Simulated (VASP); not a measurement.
# Al3Cu (P4mm) in VASP: a series of runs

Runs on Al3Cu. Level: PBEsol. Tasks: single point.

All numbers are computed with VASP 6.6.1; they aren't measurements. Logs are shortened: lines on timing, memory, paths and dates and some standing lists are left out, and cuts for length are marked.

## 1. The cell of the first run

The structure is tetragonal, space group P4mm (No. 99). The conventional cell has a = 2.780 Å, b = 2.780 Å, c = 7.603 Å, α = 90.00°, β = 90.00°, γ = 90.00°. Within 3.7 Å of Al (site symmetry 4mm) lie 12 Al at 2.78 to 2.89 Å and 1 Cu at 3.60 Å. Al (site symmetry 4mm) has 4 Cu at 2.72 Å and 9 Al at 2.78 to 3.36 Å within 3.6 Å. Al (site symmetry 4mm) has 4 Cu at 2.46 Å and 8 Al at 2.78 to 2.89 Å within 3.2 Å. Within 3.2 Å of Cu (site symmetry 4mm) lie 8 Al at 2.46 to 2.72 Å and 4 Cu at 2.78 Å.

## 2. Single point, PBEsol

The input, INCAR:

```
SYSTEM = Al3Cu
ALGO = Fast
EDIFF = 1E-7
ENCUT = 520
GGA = PS
ISIF = 2
ISMEAR = 0
LASPH = .True.
LCHARG = .False.
LREAL = .False.
LWAVE = .False.
NBANDS = 18
NELM = 80
PREC = Accurate
SIGMA = 0.15
```

The input, KPOINTS:

```
k-points
0
Gamma
  18 18 6
  0 0 0
```

The input, POSCAR:

```
Al3Cu
1.0
    2.7796830098      0.0000000000      0.0000000000
    0.0000000000      2.7796830098      0.0000000000
    0.0000000000      0.0000000000      7.6029571177
Al Cu
3 1
Direct
    0.0000000000      0.0000000000      0.5263055541
    0.5000000000      0.5000000000      0.2469939747
    0.5000000000      0.5000000000      0.8056171335
    0.0000000000      0.0000000000      0.0000000000
```

Potentials or basis: VASP PAW PBE potentials, release 64 (Al, Cu).

Started as:

```console
> cat potpaw_PBE.64/Al/POTCAR potpaw_PBE.64/Cu/POTCAR > POTCAR
> mpirun -np 1 vasp_std > vasp.out
```

OUTCAR:

```text
SYSTEM = Al3Cu
   EDIFF = 1E-7
   ENCUT = 520
   GGA = PS
   ISIF = 2
   ISMEAR = 0
   LASPH = .True.
   LREAL = .False.
   NELM = 80
   PREC = Accurate

 ion  position               nearest neighbor table
   1  0.000  0.000  0.526-   2 2.89   3 2.89   2 2.89   3 2.89   2 2.89   3 2.89   2 2.89   3 2.89

   2  0.500  0.500  0.247-   4 2.72   4 2.72   4 2.72   4 2.72   1 2.89   1 2.89   1 2.89   1 2.89
                             3 3.36
   3  0.500  0.500  0.806-   4 2.46   4 2.46   4 2.46   4 2.46   1 2.89   1 2.89   1 2.89   1 2.89
                             2 3.36
   4  0.000  0.000  0.000-   3 2.46   3 2.46   3 2.46   3 2.46   2 2.72   2 2.72   2 2.72   2 2.72

  LATTYP: Found a simple tetragonal cell.
 ALAT       =     2.7796830098
 C/A-ratio  =     2.7351885416

  Lattice vectors:

 A1 = (   2.7796830098,   0.0000000000,   0.0000000000)
 A2 = (   0.0000000000,   2.7796830098,   0.0000000000)
 A3 = (   0.0000000000,   0.0000000000,   7.6029571177)

Analysis of symmetry for initial positions (statically):
=====================================================================
 Subroutine PRICEL returns:
 Original cell was already a primitive cell.

 Routine SETGRP: Setting up the symmetry group for a
 simple tetragonal supercell.

 Subroutine GETGRP returns: Found  8 space group operations
 (whereof  8 operations were pure point group operations)
 out of a pool of 16 trial point group operations.

The static configuration has the point symmetry C_4v.

Analysis of symmetry for dynamics (positions and initial velocities):
=====================================================================
 Subroutine PRICEL returns:
 Original cell was already a primitive cell.

 Routine SETGRP: Setting up the symmetry group for a
 simple tetragonal supercell.

 Subroutine GETGRP returns: Found  8 space group operations
 (whereof  8 operations were pure point group operations)
 out of a pool of 16 trial point group operations.

The dynamic configuration has the point symmetry C_4v.

 Subroutine INISYM returns: Found  8 space group operations
 (whereof  8 operations are pure point group operations),
 and found     1 'primitive' translations

----------------------------------------------------------------------------------------

                                     Primitive cell

  volume of cell :      58.7453

  direct lattice vectors                    reciprocal lattice vectors
     2.779683010  0.000000000  0.000000000     0.359753251  0.000000000  0.000000000
     0.000000000  2.779683010  0.000000000     0.000000000  0.359753251  0.000000000
     0.000000000  0.000000000  7.602957118     0.000000000  0.000000000  0.131527771

  length of vectors
     2.779683010  2.779683010  7.602957118     0.359753251  0.359753251  0.131527771

  position of ions in fractional coordinates (direct lattice)
     0.000000000  0.000000000  0.526305554
     0.500000000  0.500000000  0.246993975
     0.500000000  0.500000000  0.805617134
     0.000000000  0.000000000  0.000000000

  ion indices of the primitive-cell ions
   primitive index   ion index
                 1           1
                 2           2
                 3           3
                 4           4

----------------------------------------------------------------------------------------

 KPOINTS: k-points

Automatic generation of k-mesh.
 Grid dimensions read from file:
 generate k-points for:   18   18    6

 Generating k-lattice:

  Cartesian coordinates                     Fractional coordinates (reciprocal lattice)
     0.019986292  0.000000000  0.000000000     0.055555556  0.000000000  0.000000000
     0.000000000  0.019986292  0.000000000     0.000000000  0.055555556  0.000000000
     0.000000000  0.000000000  0.021921295     0.000000000  0.000000000  0.166666667

  Length of vectors
     0.019986292  0.019986292  0.021921295

  Shift w.r.t. Gamma in fractional coordinates (k-lattice)
     0.000000000  0.000000000  0.000000000

 Subroutine IBZKPT returns following result:
 ===========================================

 Found    220 irreducible k-points:

 Following reciprocal coordinates:
            Coordinates               Weight
  0.000000  0.000000  0.000000      1.000000
  0.055556  0.000000  0.000000      4.000000
  0.111111  0.000000  0.000000      4.000000
  0.166667  0.000000  0.000000      4.000000
  0.222222  0.000000  0.000000      4.000000
  0.277778  0.000000  0.000000      4.000000
[... 16 lines left out ...]
  0.277778  0.111111  0.000000      8.000000
  0.333333  0.111111  0.000000      8.000000
 [... further k-points ...]
   k-points           NKPTS =    220   k-points in BZ     NKDIM =    220   number of bands    NBANDS=     18
   number of dos      NEDOS =    301   number of ions     NIONS =      4
   total plane-waves  NPLWV =  34560
   dimension x,y,z NGX =    24 NGY =   24 NGZ =   60
   dimension x,y,z NGXF=    48 NGYF=   48 NGZF=  120
   ions per type =               3   1
   NGX,Y,Z   is equivalent  to a cutoff of  14.35, 14.35, 13.12 a.u.
   NGXF,Y,Z  is equivalent  to a cutoff of  28.71, 28.71, 26.24 a.u.
 SYSTEM =  Al3Cu
   PREC   = accura    normal or accurate (medium, high low for compatibility)
   ISTART =      0    job   : 0-new  1-cont  2-samecut
   ICHARG =      2    charge: 1-file 2-atom 10-const
   ISPIN  =      1    spin polarized calculation?
   LNONCOLLINEAR =      F non collinear calculations
   LSORBIT =      F    spin-orbit coupling
   LASPH  =      T    aspherical Exc in radial PAW
   ENCUT  =  520.0 eV  38.22 Ry    6.18 a.u.   5.17  5.17 14.14*2*pi/ulx,y,z
   NELM   =     80;   NELMIN=  2; NELMDL= -5     # of ELM steps
   EDIFF  = 0.1E-06   stopping-criterion for ELM
   LREAL  =      F    real-space projection
   EDIFFG = 0.1E-05   stopping-criterion for IOM
   NSW    =      0    number of steps for IOM
   IBRION =     -1    ionic relax: 0-MD 1-quasi-New 2-CG
   NFREE  =      0    steps in history (QN), initial steepest desc. (CG)
   ISIF   =      2    stress and relaxation
   ISYM   =      2    0-nonsym 1-usesym 2-fastsym
   POTIM  = 0.5000    time-step for ionic-motion
   TEBEG  =    0.0;   TEEND  =   0.0 temperature during run
   PSTRESS=    0.0 pullay stress
   NELECT =      20.0000    total number of electrons
   NUPDOWN=      -1.0000    fix difference up-down
   EMIN   =  10.00;   EMAX   =-10.00  energy-range for DOS
   EFERMI =   0.00;   METHOD = LEGACY
   ISMEAR =     0;   SIGMA  =   0.15  broadening in eV -4-tet -1-fermi 0-gaus
   EFERMI_NEDOS =   21; number of points for ismear=-14 and -15
   IALGO  =     68    algorithm
   IMIX   =      4    mixing-type and parameters
     AMIX     =   0.40;   BMIX     =  1.00
     AMIX_MAG =   1.60;   BMIX_MAG =  1.00
  volume/ion in A,a.u.               =      14.69        99.11
  Fermi-wavevector in a.u.,A,eV,Ry     =   1.143125  2.160193 17.779212  1.306735
  Thomas-Fermi vector in A             =   2.279821
   LORBIT       =      0    0 simple, 1 ext, 2 COOP (PROOUT), +10 PAW based schemes
   GGA     = PS    functional components
   LHFCALC =     F    Hartree Fock is set to
   AEXX    =    0.0000 exact exchange contribution
   IVDW    =     0    specifies the selected vdW correction
   LEPSILON=     F    determine dielectric tensor
   LRPA    =     F    only Hartree local field effects (RPA)
 non-spin polarized calculation
 RMM-DIIS sequential band-by-band and
 Gauss-broadening in eV      SIGMA  =   0.15
  energy-cutoff  :      520.00
  volume of cell :       58.75
 maximum number of plane-waves:      1612
 NGX is ok and might be reduce to    24

 number of electron      20.0000007 magnetization

 Free energy of the ion-electron system (eV)
  ---------------------------------------------------
  ext. energy  EPLUGINS =         0.00000000
  ---------------------------------------------------
  free energy    TOTEN  =       -16.85858769 eV

  energy without entropy =      -16.84407823  energy(sigma->0) =      -16.85133296

 E-fermi :   8.4081     XC(G=0): -10.9374

 val. band max:        8.4070461279   @ k =   0.2778   0.2222   0.5000
 cond. band min:       8.4125070397   @ k =   0.3333   0.3333   0.3333
 fundamental gap:      0.0054609118
 Fermi energy:         8.4080624464

 k-point     1 :       0.0000    0.0000    0.0000
  band No.  band energies     occupation
      1      -2.8300      2.00000
      2      -0.4792      2.00000
      3      -0.0258      2.00000
      4       3.7654      2.00000
      5       3.8735      2.00000
      6       4.6767      2.00000
[... 10 lines left out ...]
     17      17.6871      0.00000
     18      17.6923      0.00000

 k-point     2 :       0.0556    0.0000    0.0000
  band No.  band energies     occupation
      1      -2.7702      2.00000
      2      -0.4239      2.00000
      3       0.0327      2.00000
      4       3.7761      2.00000
      5       3.8909      2.00000
      6       4.6406      2.00000
[... 10 lines left out ...]
     17      17.7458      0.00000
     18      17.8917      0.00000

 k-point     3 :       0.1111    0.0000    0.0000
  band No.  band energies     occupation
      1      -2.5913      2.00000
      2      -0.2590      2.00000
      3       0.2078      2.00000
      4       3.8049      2.00000
      5       3.9411      2.00000
      6       4.5479      2.00000
[... 10 lines left out ...]
     17      17.9219      0.00000
     18      18.2777      0.00000

 k-point     4 :       0.1667    0.0000    0.0000
  band No.  band energies     occupation
      1      -2.2943      2.00000
      2       0.0128      2.00000
      3       0.4979      2.00000
      4       3.8436      2.00000
      5       4.0151      2.00000
      6       4.4308      2.00000
[... 375 lines left out ...]
      4       3.9465      2.00000
      5       4.1349      2.00000
      6       4.3523      2.00000
[... 10 lines left out ...]
     17      17.9786      0.00000
     18      19.0663      0.00000

 k-point    23 :       0.2778    0.1111    0.0000
  band No.  band energies     occupation
      1      -1.1215      2.00000
      2       1.0555      2.00000
      3       1.6311      2.00000
      4       3.9478      2.00000
      5       4.1733      2.00000
      6       4.2930      2.00000
[... 10 lines left out ...]
     17      16.7009      0.00000
     18      18.0134      0.00000

 k-point    24 :       0.3333    0.1111    0.0000
  band No.  band energies     occupation
      1      -0.4884      2.00000
      2       1.5828      2.00000
      3       2.2226      2.00000
      4       3.8394      2.00000
      5       4.1835      2.00000
      6       4.2691      2.00000
[... 10 lines left out ...]
     17      16.3530      0.00000
     18      17.6091      0.00000

 [... further k-points ...]

------------------------ aborting loop because EDIFF is reached ----------------------------------------

  FORCE on cell =-STRESS in cart. coord.  units (eV):
  Direction    XX          YY          ZZ          XY          YZ          ZX
  --------------------------------------------------------------------------------------
  -------------------------------------------------------------------------------------
  Total        0.5732622      0.5732622      0.2275350      0.0000000      0.0000000      0.0000000
  in kB       15.6347461     15.6347461      6.2056277      0.0000000      0.0000000      0.0000000
  external PRESSURE =      12.4917067 kB  Pullay stress =       0.0000000 kB

 VOLUME and BASIS-vectors are now :
 -----------------------------------------------------------------------------
  energy-cutoff  :      520.00
  volume of cell :       58.75
      direct lattice vectors                 reciprocal lattice vectors
     2.779683010  0.000000000  0.000000000     0.359753251  0.000000000  0.000000000
     0.000000000  2.779683010  0.000000000     0.000000000  0.359753251  0.000000000
     0.000000000  0.000000000  7.602957118     0.000000000  0.000000000  0.131527771

 POSITION                                       TOTAL-FORCE (eV/Angst)
 -----------------------------------------------------------------------------------
      0.00000      0.00000      4.00148         0.000000     -0.000000     -0.087061
      1.38984      1.38984      1.87788         0.000000      0.000000     -0.366031
      1.38984      1.38984      6.12507         0.000000      0.000000     -0.770016
      0.00000      0.00000      0.00000        -0.000000     -0.000000      1.223109
 -----------------------------------------------------------------------------------
    total drift:                                0.000000      0.000000     -0.000100

  FREE ENERGIE OF THE ION-ELECTRON SYSTEM (eV)
  ---------------------------------------------------
  free  energy   TOTEN  =       -16.8585876859 eV

  energy  without entropy=      -16.8440782265  energy(sigma->0) =      -16.85133296
```

Run time: 4.6 min. Hardware: 1 thread of Intel Xeon Platinum 8259CL at 2.50GHz (Skylake/Cascade Lake), shared host; peak memory 0.34 GiB.

Results:

* Free energy: -16.8586 eV
* Pressure: 1.2 GPa
* Largest force: 1.223 eV/Å
* Band gap on the k mesh: zero (bands 10 and 11 overlap by 6.15 eV)

Forces in eV/Å, atoms in the order of the input:
```
Al   0.000  0.000 -0.087
Al   0.000  0.000 -0.366
Al   0.000  0.000 -0.770
Cu   0.000  0.000  1.223
```

Stress tensor (GPa, compression positive):
```
1.56 0.00 0.00
0.00 1.56 0.00
0.00 0.00 0.62
```

Levels at points of the mesh, in eV from the Fermi level:
| k point | band 7 | band 8 | band 9 | band 10 | band 11 | band 12 | band 13 | band 14 |
| --- | --- | --- | --- | --- | --- | --- | --- | --- |
| (0.00, 0.00, 0.00) | -3.73 | -3.36 | -1.75 | 0.42 | 6.40 | 6.63 | 6.63 | 7.93 |
| (0.50, 0.00, 0.00) | -3.85 | -3.70 | -3.63 | -2.40 | -1.96 | 2.70 | 3.52 | 4.24 |
| (0.50, 0.50, 0.00) | -2.49 | -0.43 | -0.40 | 0.06 | 0.06 | 0.58 | 0.58 | 0.76 |
| (0.00, 0.00, 0.50) | -3.73 | -3.57 | -3.36 | 4.07 | 5.48 | 6.40 | 7.12 | 7.12 |
| (0.50, 0.00, 0.50) | -3.85 | -3.63 | -2.70 | -1.04 | -1.00 | 0.06 | 0.74 | 8.39 |
| (0.50, 0.50, 0.50) | -1.84 | -1.61 | -1.61 | -0.53 | -0.47 | 0.60 | 1.59 | 3.11 |

Caveat: the cell differs from its parent crystal (all Al atoms moved -0.200 Å, as atom 1 towards its neighbour atom 4 (Cu) at 3.801 Å); the PAW data sets were made with another functional, which shifts forces and pressure a little.

## 3. Single point, PBEsol

Changes to INCAR since step 2:

```diff
@@ -2,3 +2,3 @@
 ALGO = Fast
-EDIFF = 1E-7
+EDIFF = 1E-6
 ENCUT = 520
```

KPOINTS is that of step 2.

The input, POSCAR:

```
Al3Cu
1.0
    2.7796830098      0.0000000000      0.0000000000
    0.0000000000      2.7796830098      0.0000000000
    0.0000000000      0.0000000000      7.6029571177
Al Cu
3 1
Direct
    0.0000000000      0.0000000000      0.4802708344
    0.5000000000      0.5000000000      0.2009592550
    0.5000000000      0.5000000000      0.7595824138
    0.0000000000      0.0000000000      0.0000000000
```

Potentials or basis: VASP PAW PBE potentials, release 64 (Al, Cu).

Started as:

```console
> cat potpaw_PBE.64/Al/POTCAR potpaw_PBE.64/Cu/POTCAR > POTCAR
> mpirun -np 1 vasp_std > vasp.out
```

Wall time 3.9 min (1 thread of Intel Xeon Platinum 8259CL at 2.50GHz (Skylake/Cascade Lake), shared host); peak memory 0.34 GiB.

Results (log left out):

```
Free energy            : -16.9120 eV
Pressure               : 0.7 GPa
Largest force          : 0.914 eV/Å
Band gap on the k mesh : zero (bands 10 and 11 overlap by 6.11 eV)
```

Forces on the atoms (eV/Å):
```
Al   0.000  0.000  0.065
Al   0.000  0.000  0.567
Al   0.000  0.000  0.281
Cu   0.000  0.000 -0.914
```

Stress tensor (GPa, compression positive):
```
0.87 0.00 0.00
0.00 0.87 0.00
0.00 0.00 0.23
```

Levels at points of the mesh, in eV from the Fermi level:
```csv
k point,band 6,band 7,band 8,band 9,band 10,band 11,band 12,band 13,band 14,band 15
"(0.00, 0.00, 0.00)",-3.71,-3.71,-3.33,-1.78,0.44,6.40,6.63,6.63,7.92,8.91
"(0.50, 0.00, 0.00)",-4.06,-3.81,-3.70,-3.61,-2.39,-1.95,2.67,3.61,4.16,5.05
"(0.50, 0.50, 0.00)",-2.50,-2.50,-0.43,-0.39,0.09,0.09,0.55,0.55,0.75,2.01
"(0.00, 0.00, 0.50)",-3.71,-3.71,-3.56,-3.33,4.05,5.50,6.40,7.16,7.16,7.35
"(0.50, 0.00, 0.50)",-4.34,-3.81,-3.61,-2.68,-1.03,-1.02,0.06,0.75,8.45,8.62
"(0.50, 0.50, 0.50)",-1.84,-1.84,-1.61,-1.61,-0.52,-0.47,0.61,1.59,3.17,3.17
```

Caveat: the cell differs from its parent crystal (all Al atoms moved +0.150 Å, as atom 1 towards its neighbour atom 4 (Cu) at 3.801 Å); the PAW data sets were made with another functional, which shifts forces and pressure a little.

## 4. Single point, PBEsol

The input, INCAR:

```
SYSTEM = Al3Cu
PREC = Accurate
ENCUT = 520
EDIFF = 1E-6
ISMEAR = 0
SIGMA = 0.15
LREAL = .FALSE.
LASPH = .TRUE.
NELM = 80
ALGO = Fast
ISIF = 2
LWAVE = .FALSE.
LCHARG = .FALSE.
GGA = PS
NBANDS = 18
```

The input, KPOINTS:

```
Automatic mesh
0
G
  18 18 6
  0 0 0
```

The input, POSCAR:

```
Al3Cu
1.0
    2.7796830098      0.0000000000      0.0000000000
    0.0000000000      2.7796830098      0.0000000000
    0.0000000000      0.0000000000      7.6029571177
Al Cu
3 1
Direct
    0.0000000000      0.0000000000      0.4769826401
    0.5000000000      0.5000000000      0.1976710607
    0.5000000000      0.5000000000      0.7562942195
    0.0000000000      0.0000000000      0.0000000000
```

Started as:

```console
> cat potpaw_PBE.64/Al/POTCAR potpaw_PBE.64/Cu/POTCAR > POTCAR
> mpirun -np 1 vasp_std > vasp.out
```

Wall time 4.3 min (1 thread of Intel Xeon Platinum 8259CL at 2.50GHz (Skylake/Cascade Lake), shared host); peak memory 0.35 GiB.

Results (log left out):

| Item | Value |
| --- | --- |
| Free energy | -16.8872 eV |
| Pressure | 1.0 GPa |
| Largest force | 1.069 eV/Å |
| Band gap on the k mesh | zero (bands 10 and 11 overlap by 6.13 eV) |

Forces on the atoms (eV/Å):
```
Al   0.000  0.000  0.076
Al   0.000  0.000  0.667
Al   0.000  0.000  0.326
Cu   0.000  0.000 -1.069
```

Stress tensor (GPa, compression positive):
```
1.26 0.00 0.00
0.00 1.26 0.00
0.00 0.00 0.48
```

Levels at points of the mesh, in eV from the Fermi level:
| k point | band 8 | band 9 | band 10 | band 11 | band 12 | band 13 |
| --- | --- | --- | --- | --- | --- | --- |
| (0.00, 0.00, 0.00) | -3.34 | -1.77 | 0.43 | 6.40 | 6.63 | 6.63 |
| (0.50, 0.00, 0.00) | -3.70 | -3.62 | -2.39 | -1.95 | 2.69 | 3.57 |
| (0.50, 0.50, 0.00) | -0.43 | -0.40 | 0.07 | 0.07 | 0.56 | 0.56 |
| (0.00, 0.00, 0.50) | -3.57 | -3.34 | 4.06 | 5.49 | 6.40 | 7.14 |
| (0.50, 0.00, 0.50) | -3.62 | -2.69 | -1.03 | -1.01 | 0.06 | 0.75 |
| (0.50, 0.50, 0.50) | -1.61 | -1.61 | -0.52 | -0.47 | 0.61 | 1.59 |

Caveat: the cell differs from its parent crystal (all Al atoms moved +0.175 Å, as atom 1 towards its neighbour atom 4 (Cu) at 3.801 Å); the PAW data sets were made with another functional, which shifts forces and pressure a little.

## 5. Summary

| cell | further INCAR settings | gap on the mesh (eV) | pressure (GPa) | largest force (eV/Å) |
| --- | --- | --- | --- | --- |
| as given, atomic positions A | ALGO = Fast; EDIFF = 1e-07; NBANDS = 18 | none | 1.2 | 1.22 |
| as given, atomic positions B | ALGO = Fast; EDIFF = 1e-06; NBANDS = 18 | none | 0.7 | 0.91 |
| as given, atomic positions C | ALGO = Fast; EDIFF = 1e-06; NBANDS = 18 | none | 1.0 | 1.07 |

Alike in all rows: task single point; level PBEsol; potentials or basis VASP PAW PBE potentials, release 64 (Al, Cu); no spin polarisation; k mesh 18 × 18 × 6; cutoff (eV) 520; smearing gaussian 0.15 eV.

Caveats: the PAW data sets were made with another functional, which shifts forces and pressure a little.

Total energies depend on the potentials used, so only differences within one code and one set of settings carry meaning.
